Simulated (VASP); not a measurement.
Write the native input for VASP 6.6.1 that does the following.

```yaml
Task: single point
Functional: revPBE
Potentials_or_basis: VASP PAW PBE potentials, release 64 (Be, H)
Cutoff: 600 eV
k_mesh: 4 × 6 × 4
Occupations: gaussian, width 0.01 eV
Spin: no spin polarisation
Dipole_correction: no
Further_INCAR_settings: ALGO = Normal; EDIFF = 1e-06; NBANDS = 27; ISYM = 0
```

The structure of BeH2 lies in POSCAR:

```
BeH2
1.0
    6.5622004789      0.0000000000      0.0020314555
    0.0000000000      4.0325760598      0.0000000000
   -3.2048926040      0.0000000000      5.8996264497
Be H
6 12
Direct
    0.4993118367      0.6700887415      0.8855723808
    0.8927567469      0.9556895536      0.5045763287
    0.1084026550      0.3780187225      0.1149716102
    0.8915973450      0.8780187225      0.8850283898
    0.5006881633      0.1700887415      0.1144276192
    0.1072432531      0.4556895536      0.4954236713
    0.6597338821      0.7675122996      0.8093275015
    0.6112716873      0.4431879932      0.0695842966
    0.3887283127      0.9431879932      0.9304157034
    0.3277412392      0.5069868139      0.6886104071
    0.8786430529      0.0675255323      0.6989095274
    0.6722587608      0.0069868139      0.3113895929
    0.9148537489      0.6019417759      0.5060663166
    0.0851462511      0.1019417759      0.4939336834
    0.9497235562      0.1088440922      0.0655948522
    0.0502764438      0.6088440922      0.9344051478
    0.3402661179      0.2675122996      0.1906724985
    0.1213569471      0.5675255323      0.3010904726
```

These files were run (other wordings do the same):

INCAR

```
SYSTEM = BeH2
ALGO = Normal ; EDIFF = 1E-6
ENCUT = 600 ; GGA = RE
GGA_COMPAT = .FALSE. ; ISIF = 2
ISMEAR = 0 ; ISYM = 0
LASPH = .TRUE. ; LCHARG = .FALSE.
LREAL = .FALSE. ; LWAVE = .FALSE.
NBANDS = 27 ; NELM = 120
PREC = Accurate ; SIGMA = 0.01
```

KPOINTS

```
k-points
0
G
  4 6 4
  0 0 0
```

Potentials or basis: VASP PAW PBE potentials, release 64 (Be, H).

Launch:

```sh
$ cat potpaw_PBE.64/Be/POTCAR potpaw_PBE.64/H/POTCAR > POTCAR
$ mpirun -np 1 vasp_std > vasp.out
```

Results of the run:

- Pressure: 1.3 GPa
- Largest force: 0.017 eV/Å
- Band gap on the k mesh: 5.96 eV (least direct gap 6.16 eV)

Caveat: the PAW data sets were made with another functional, which shifts forces and pressure a little.

Wall time 6.8 min on 1 thread of Intel Xeon 8259CL, on a shared host, peak memory 0.41 GiB.
